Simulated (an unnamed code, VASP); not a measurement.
# BN in VASP and in the unnamed code

Contents of POSCAR:

```
BN
1.0
    2.5064254183      0.0000000000      0.0000000000
   -1.2532127092      2.1706280850      0.0000000000
    0.0000000000      0.0000000000      6.6141241205
B N
2 2
Direct
    0.3333333333      0.6666666667      0.2500000000
    0.6666666667      0.3333333333      0.7500000000
    0.3333333333      0.6666666667      0.7500000000
    0.6666666667      0.3333333333      0.2500000000
```

The input INCAR.step1:

```
SYSTEM = BN
ALGO = Normal
EDIFF = 1E-5
ENCUT = 520
GGA = PE
ISIF = 2
ISMEAR = 0
KPAR = 2
LASPH = .TRUE.
LREAL = .FALSE.
LWAVE = .TRUE.
NBANDS = 16
NELM = 100
PREC = Accurate
SIGMA = 0.01
```

The input INCAR.step2:

```
SYSTEM = BN
ALGO = Normal
EDIFF = 1E-6
ENCUT = 520
GGA = PE
HFSCREEN = 0.2079
ISIF = 2
ISMEAR = 0
ISTART = 1
KPAR = 2
LASPH = .TRUE.
LCHARG = .TRUE.
LHFCALC = .TRUE.
LREAL = .FALSE.
LVHAR = .TRUE.
LWAVE = .FALSE.
NBANDS = 16
NELM = 100
PREC = Accurate
PRECFOCK = Normal
SIGMA = 0.01
```

KPOINTS

```
k-points
0
G
  9 9 4
  0 0 0
```

Input for the unnamed code:

```yaml
crystal:
  lattice:
    - [2.5064254183, 0.0, 0.0]
    - [-1.2532127092, 2.170628085, 0.0]
    - [0.0, 0.0, 6.6141241205]
  atoms:
    - { symbol: B, position: [0.3333333333, 0.6666666667, 0.25] }
    - { symbol: B, position: [0.6666666667, 0.3333333333, 0.75] }
    - { symbol: "N", position: [0.3333333333, 0.6666666667, 0.75] }
    - { symbol: "N", position: [0.6666666667, 0.3333333333, 0.25] }
basis:
  ecutwfc: 420
kpoints:
  mp_grid: { grid: [9, 9, 4] }
  band_path:
    path:
      - [0.0, 0.0, 0.0]
      - [0.5, 0.0, 0.0]
      - [0.3333333333, 0.3333333333, 0.0]
      - [0.0, 0.0, 0.5]
      - [0.5, 0.0, 0.5]
      - [0.3333333333, 0.3333333333, 0.5]
      - [0.304688, 0.304687, -0.010417]
      - [0.0, 0.5, 0.0]
    npoints: 1
hamiltonian:
  xc: hse06
scf:
  occupations: { method: fixed }
  n_extra_bands: 5
output:
  eigenvalues: true
```

Alike in both runs: task single point; functional HSE06; k mesh 9 × 9 × 4; no spin polarisation.

```csv
,VASP,unnamed code
version,VASP 6.6.1,unnamed code
potentials or method,"VASP PAW PBE potentials, release 64 (B, N)","scalar-relativistic, plane waves, PAW"
plane-wave cutoff (eV),520,420
occupations,"gaussian, width 0.01 eV",fixed
valence electrons in the cell,16,16
```

```csv
,VASP,unnamed code,unnamed code less VASP
gap on the k mesh at the Fermi level (eV),5.72,5.73,+0.010
least direct gap on the mesh (eV),6.04,6.05,+0.009
```

Cost of the runs:

|  | VASP | unnamed code |
| --- | --- | --- |
| wall time | not given | 61 s |
| run on | 2 cores (one MPI rank each) | 2 threads |
| processor | Intel Xeon Platinum 8488C (Sapphire Rapids) | Arm Neoverse V1 |
| launch command | `mpirun -np 2 vasp_std > vasp.out` | `dft run input.yaml --threads 2 --pin off --max-ram 5120MiB --backend cpu --events-out ev --progress --plain --runs-dir out` |

Each time is that of a single run on a host shared with other jobs, which can slow it. A time includes anything else that the run computed. The unnamed code was a development build.
